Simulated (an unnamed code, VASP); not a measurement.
## Mn: VASP beside the unnamed code

```
Mn
1.0
     2.78296    0.00000    0.00000
     0.00000    2.78296    0.00000
     0.00000    0.00000    2.78296
Mn
2
Direct
  0.00000 0.00000 0.00000
  0.50000 0.50000 0.50000
```

Alike in both runs: task single point; functional PBE; k mesh 13 × 13 × 13; occupations fermi-dirac, width 0.05 eV; collinear spin.

```csv
,VASP,unnamed code
version,VASP 6.6.1,unnamed code
potentials or method,"VASP PAW PBE potentials, release 64 (Mn_pv)","plane waves (420 eV) with PAW, scalar-relativistic"
plane-wave cutoff (eV),520,420
valence electrons in the cell,26,30
```

|  | VASP | unnamed code | unnamed code less VASP |
| --- | --- | --- | --- |
| pressure (GPa) | 3.5 | 3.4 | -0.12 |
| net moment per atom (μB) | 0.80 | 0.78 | -0.022 |
| size of the moment on the site where the two differ most (μB) | 0.80 | 0.77 | -0.026 |

Site moments also hang on the region over which each program counts them. With one functional, cell and mesh, what is left measures potentials, basis and numerics. VASP's potentials hold 26 valence electrons a cell and the unnamed code's 30, so a difference there can come from the potentials and not from the codes.

Cost of the runs:

- unnamed code: 11 s of wall time on 1 thread of an Intel Xeon Platinum 8259CL (Skylake/Cascade Lake), started by `dft run input.yaml --threads 1 --pin off --max-ram 3584MiB --backend cpu --events-out ev --progress --plain --runs-dir out`.

Each time is that of a single run on a host shared with other jobs, which can slow it. A run may also have computed things that aren't shown. The unnamed code was a development build.
